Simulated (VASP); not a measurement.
Write the native input for VASP 6.6.1 that does the following.

```
Task                   : single point
Functional             : RPBE
Potentials or basis    : VASP PAW PBE potentials, release 64 (In_d, As)
Cutoff                 : 500 eV
k mesh                 : 10 × 10 × 10
Occupations            : fermi-dirac, width 0.15 eV
Spin                   : no spin polarisation
Dipole correction      : no
Further INCAR settings : ALGO = Normal; EDIFF = 1e-06; NBANDS = 16
```

The structure of InAs lies in POSCAR:

```
InAs
1.0
    0.0000000000      3.1283504897      3.1283504897
    3.1283504897      0.0000000000      3.1283504897
    3.1283504897      3.1283504897      0.0000000000
In As
1 1
Direct
    0.2500000000      0.2500000000      0.2500000000
    0.0000000000      0.0000000000      0.0000000000
```

These files were run (other wordings do the same):

INCAR

```
  PREC = Accurate
  ENCUT = 500
  EDIFF = 1E-6
  ISMEAR = -1
  SIGMA = 0.15
  LREAL = False
  LASPH = True
  NELM = 120
  ALGO = Normal
  ISIF = 2
  LWAVE = False
  LCHARG = False
  GGA = RP
  NBANDS = 16
  GGA_COMPAT = False
```

KPOINTS

```
regular mesh
0
Gamma
  10 10 10
```

Potentials or basis: VASP PAW PBE potentials, release 64 (In_d, As).

Command:

```console
$ cat potpaw_PBE.64/In_d/POTCAR potpaw_PBE.64/As/POTCAR > POTCAR
$ mpirun -np 1 vasp_std > vasp.out
```

It gave:

| Property | Result |
| --- | --- |
| Pressure | 0.0 GPa |
| Band gap on the k mesh | zero (filled and empty bands touch) |

Caveat: semilocal functionals underestimate gaps, and a narrow one can read as zero; the PAW data sets were made with another functional, which shifts forces and pressure a little; spin-orbit coupling is left out, which moves the levels of the heavy elements.

Run time: 22 s on 1 thread of Intel Xeon 8481C, with other jobs on the host, peak memory 0.2 GiB.
